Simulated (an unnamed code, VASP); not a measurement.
LiAlAg2Te6 in VASP and in the unnamed code

```
Ag Li Al Te
1.0
     0.00000    4.61889    4.61889
     4.61889    0.00000    4.61889
     4.61889    4.61889    0.00000
Ag Li Al Te
2 1 1 6
Direct
  0.25000 0.25000 0.25000
  0.75000 0.75000 0.75000
  0.50000 0.50000 0.50000
  0.00000 0.00000 0.00000
  0.76890 0.23110 0.23110
  0.23110 0.76890 0.23110
  0.23110 0.76890 0.76890
  0.76890 0.23110 0.76890
  0.23110 0.23110 0.76890
  0.76890 0.76890 0.23110
```

Alike in both runs: task single point; functional PBE; k mesh 6 × 6 × 6; occupations fermi-dirac, width 0.0204 eV; no spin polarisation.

```csv
,VASP,unnamed code
version,VASP 6.6.1,unnamed code
potentials or method,"VASP PAW PBE potentials, release 64 (Ag, Li_sv, Al, Te)",PAW plane waves
plane-wave cutoff (eV),520,420
valence electrons in the cell,64,140
```

VASP gave:

```
rms of the force components (eV/Å) : 4.330
```

Question: Estimate the unnamed code's values.

Answer: rms of the force components (eV/Å): 4.277.

Atom by atom the forces differ by 0.053 eV/Å (rms over components). With one functional, cell and mesh, what is left measures potentials, basis and numerics. VASP's potentials hold 64 valence electrons a cell and the unnamed code's 140, so a difference there can come from the potentials and not from the codes.

Spin-orbit coupling is off throughout. Noted on VASP's run: the cutoff is under 1.25 times that of the potentials, so the pressure is a little rough.
